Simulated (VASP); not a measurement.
A run of VASP 6.6.1:

INCAR

```
PREC = Accurate
ENCUT = 520
EDIFF = 1E-7
ISMEAR = -1
SIGMA = 0.05
LREAL = False
LASPH = True
NELM = 60
ALGO = Normal
ISIF = 2
LWAVE = False
LCHARG = False
GGA = PE
NBANDS = 11
```

File KPOINTS:

```
Automatic mesh
0
Gamma
  8 8 8
```

The input POSCAR:

```
BAs
1.0
   -0.0597125000      2.3586437500      2.3586437500
    2.3586437500     -0.0597125000      2.3586437500
    2.3586437500      2.3586437500     -0.0597125000
B As
1 1
Direct
    0.0000000000      0.0000000000      0.0000000000
    0.2500000000      0.2500000000      0.2500000000
```

Potentials or basis: VASP PAW PBE potentials, release 64 (B, As).

The run is started by

```bash
$ cat potpaw_PBE.64/B/POTCAR potpaw_PBE.64/As/POTCAR > POTCAR
$ mpirun -np 1 vasp_std > vasp.out
```

Hardware: 1 thread of AMD EPYC 7R43 64-Core Processor (Zen 3) (shared host).

Task: How long does it take, and how much memory?

Result: It took 27 s on 1 thread of AMD EPYC 7R43 64-Core Processor (Zen 3), with other jobs on the host, peak memory 0.13 GiB. Counts: scf iterations 13, k points 65.
